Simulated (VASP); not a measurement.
Mg2Ga2O3:

```
Mg Ga O
1.0
     5.01129    0.00000    0.00000
    -2.50564    4.33990    0.00000
     0.00000    0.00000    5.01373
Mg Ga O
2 2 3
Direct
  0.00000 0.00000 0.50000
  0.00000 0.00000 0.00000
  0.33333 0.66667 0.00000
  0.66667 0.33333 0.00000
  0.50000 0.00000 0.00000
  0.00000 0.50000 0.00000
  0.50000 0.50000 0.00000
```

The cell was generated, and may not be a known phase.

```yaml
Program: VASP 6.6.1
Task: relaxation of cell and atoms
Functional: PBE
Potentials_or_basis: VASP PAW PBE potentials, release 64 (Mg, Ga_d, O)
Cutoff: 600 eV
k_mesh: 3 × 3 × 3
Occupations: gaussian, width 0.15 eV
Spin: no spin polarisation
```

At the start: pressure 102.2 GPa; volume 15.58 Å³/atom.

**Question.** Where does the relaxation end?

**Answer.** Over 12 steps the energy falls by 2497.1 meV/atom and the volume is 27.22 Å³/atom (+74.7 %); space group P6/mmm (No. 191, to 0.1 Å) before and after.

The path:
```csv
step,energy change (eV),largest force (eV/Å),pressure (GPa),volume (Å³)
1,0.0000,0.0000,102.16,109.04
2,0.4366,0.0000,-19.03,331.53
3,-16.6918,0.0000,-4.14,189.15
4,-17.0120,0.0000,-1.55,180.84
5,-17.1338,0.0000,2.02,171.69
6,-17.1330,0.0000,1.44,173.11
7,-17.3442,0.0000,0.62,179.81
8,-17.4721,0.0000,-0.33,189.63
9,-17.4761,0.0000,-0.48,191.57
10,-17.4761,0.0000,-0.51,191.94
11,-17.4762,0.0000,0.50,189.13
12,-17.4794,0.0000,0.00,190.52
```

Final structure:
```
CELL_PARAMETERS angstrom
6.19126 0.00000 0.00000
-3.09563 5.36179 0.00000
0.00000 0.00000 5.73922
ATOMIC_POSITIONS crystal
Mg 0.00000 0.00000 0.50000
Mg 0.00000 0.00000 0.00000
Ga 0.33333 0.66667 0.00000
Ga 0.66667 0.33333 0.00000
O 0.50000 0.00000 0.00000
O 0.00000 0.50000 0.00000
O 0.50000 0.50000 0.00000
```

Caveat: the k points lie up to 0.39 Å⁻¹ apart in the final cell; the volume moved by over 15 % at a fixed basis, so the end points are rough.

The PBE cell relaxation behind this (7 atoms in its input) needed 5.9 min (wall time) on one MPI rank of Intel Xeon (Emerald Rapids). Launch command: `mpirun -np 1 vasp_std > vasp.out`. The host was shared with other jobs.
